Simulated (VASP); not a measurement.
C, 4 atoms in the cell. The cell holds a slab with vacuum, 4 atoms: a = 2.466 Å, b = 2.466 Å, c = 17.500 Å, α = 90.00°, β = 90.00°, γ = 120.00°.  This cell differs from its parent crystal: layers slid over each other.

* Program: VASP 6.6.1
* Task: single point
* Functional: PBE
* Dispersion: D3(BJ)
* Potentials or basis: VASP PAW PBE potentials, release 64 (C)
* Cutoff: 520 eV
* k mesh: 15 × 15 × 1
* Occupations: gaussian, width 0.1 eV
* Spin: no spin polarisation
* Dipole correction: yes
* Further INCAR settings: ALGO = Normal; EDIFF = 1e-06; NBANDS = 16; NELMDL = -8

Potentials or basis: VASP PAW PBE potentials, release 64 (C).

The run is started by

```console
$ cat potpaw_PBE.64/C/POTCAR > POTCAR
$ mpirun -np 1 vasp_std > vasp.out
```

Hardware: 1 thread of Intel Xeon 8481C (shared host).

**Question.** Estimate the wall time of this run.

**Answer.** It took 52 s on 1 thread of Intel Xeon 8481C, with other jobs on the host, peak memory 0.21 GiB. Counts: scf iterations 21, k points 27.
